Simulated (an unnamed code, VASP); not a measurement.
# Two plane-wave programs on Te

```
CELL_PARAMETERS angstrom
4.45800 0.00000 0.00000
-2.22900 3.86074 0.00000
0.00000 0.00000 5.92500
ATOMIC_POSITIONS crystal
Te 0.74500 0.00000 0.33333
Te 0.00000 0.74500 0.66667
Te 0.25500 0.25500 0.00000
```

Alike in both runs: task relaxation of cell and atoms; functional r2SCAN; k mesh 9 × 9 × 6; occupations gaussian, width 0.02 eV; no spin polarisation.

|  | VASP | unnamed code |
| --- | --- | --- |
| version | VASP 6.6.1 | unnamed code |
| potentials or method | VASP PAW PBE potentials, release 64 (Te) | scalar-relativistic, plane waves, PAW |
| plane-wave cutoff (eV) | 550 | 500 |
| valence electrons in the cell | 18 | 48 |

```csv
,VASP,unnamed code,unnamed code less VASP
"gap on the k mesh at the Fermi level, each at its own relaxed structure (eV)",0.53,0.59,+0.061
relaxed volume (Å³/atom),36.16,36.38,+0.215
relaxed length of the cell vector where the two differ most in proportion (Å),4.602,4.619,+0.0163
```

VASP's potentials were made for PBE, not for r2SCAN. VASP's potentials hold 18 valence electrons a cell and the unnamed code's 48, so a difference there can come from the potentials and not from the codes.

Neither program's run includes spin-orbit coupling.
